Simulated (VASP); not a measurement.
Write the native input for VASP 6.6.1 that does the following.

| Property | Result |
| --- | --- |
| Task | single point |
| Functional | PBE |
| Potentials or basis | VASP PAW PBE potentials, release 64 (Cs_sv, I) |
| Cutoff | 500 eV |
| k mesh | 3 × 3 × 3 |
| Occupations | gaussian, width 0.01 eV |
| Spin | no spin polarisation |
| Dipole correction | no |
| Further INCAR settings | ALGO = Normal; EDIFF = 1e-06; NBANDS = 15 |

The structure of CsI lies in POSCAR:

```
CsI
1.0
    0.0000000000      4.3710249210      4.3710249210
    4.3710249210      0.0000000000      4.3710249210
    4.3710249210      4.3710249210      0.0000000000
Cs I
1 1
Direct
    0.0000000000      0.0000000000      0.0000000000
    0.2500000000      0.2500000000      0.2500000000
```

The input as run:

INCAR

```
ALGO     = Normal         # electronic algorithm
EDIFF    = 1E-6           # SCF threshold, eV
ENCUT    = 500            # plane-wave cutoff, eV
GGA      = PE             # functional
GGA_COMPAT= F            
ISIF     = 2              # what is computed and relaxed
ISMEAR   = 0              # smearing method
LASPH    = T              # aspherical terms in the spheres
LCHARG   = F              # write CHGCAR
LREAL    = F              # projectors in reciprocal space
LWAVE    = F              # write WAVECAR
NBANDS   = 15             # bands
NELM     = 120            # most SCF steps
PREC     = Accurate       # precision mode
SIGMA    = 0.01           # smearing width, eV
```

KPOINTS

```
k-points
0
Gamma
  3 3 3
```

Potentials or basis: VASP PAW PBE potentials, release 64 (Cs_sv, I).

The run is started by

```sh
$ cat potpaw_PBE.64/Cs_sv/POTCAR potpaw_PBE.64/I/POTCAR > POTCAR
$ mpirun -np 1 vasp_std > vasp.out
```

It gave:

- Pressure: 0.0 GPa
- Band gap on the k mesh: 3.75 eV, indirect (least direct gap 3.84 eV)

Caveat: spin-orbit coupling is left out, which moves the levels of the heavy elements.

Wall time 39 s on 1 thread of AMD EPYC 7R13, with other jobs on the host, peak memory 0.27 GiB.
